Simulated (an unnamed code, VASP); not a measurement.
# In: VASP beside the unnamed code

INCAR

```
PREC = Accurate
ENCUT = 520
EDIFF = 1E-7
ISMEAR = -1
SIGMA = 0.1
LREAL = False
LASPH = True
NELM = 60
ALGO = Normal
ISIF = 2
LWAVE = False
LCHARG = True
GGA = PE
LELF = True
LVHAR = True
NBANDS = 20
```

KPOINTS

```
regular mesh
0
Gamma
  13 13 13
```

Contents of POSCAR:

```
In
1.0
    0.0000000000      3.2716553846      3.2716553846
    3.2716553846      0.0000000000      3.2716553846
    3.2716553846      3.2716553846      0.0000000000
In
2
Direct
    0.1250000000      0.1250000000      0.1250000000
    0.8750000000      0.8750000000      0.8750000000
```

Input for the unnamed code:

```yaml
crystal:
  lattice:
    - [0.0, 3.2716553846, 3.2716553846]
    - [3.2716553846, 0.0, 3.2716553846]
    - [3.2716553846, 3.2716553846, 0.0]
  atoms:
    - { symbol: In, position: [0.125, 0.125, 0.125] }
    - { symbol: In, position: [0.875, 0.875, 0.875] }
hamiltonian:
  xc: pbe
  pseudopotentials:
    kind: paw
    paw:
      In: "pseudopotentials/In.paw"
basis:
  ecutwfc: 420
  fft_grid_basis: typed
kpoints:
  mp_grid: { grid: [13, 13, 13], shift: [0, 0, 0] }
magnetization:
  spin_polarized: false
scf:
  occupations: { method: fermi_dirac, width: 0.1 }
output:
  stress: true
```

Alike in both runs: task single point; functional PBE; k mesh 13 × 13 × 13; occupations fermi-dirac, width 0.1 eV; no spin polarisation.

```csv
,VASP,unnamed code
version,VASP 6.6.1,unnamed code
potentials or method,"VASP PAW PBE potentials, release 64 (In_d)","plane waves (420 eV) with PAW, scalar-relativistic"
plane-wave cutoff (eV),520,420
valence electrons in the cell,26,26
```

```tsv
	VASP	unnamed code	unnamed code less VASP
pressure (GPa)	2.4	2.4	+0.02
```

The functional is the same, so the differences come from potentials, cutoffs and numerics.
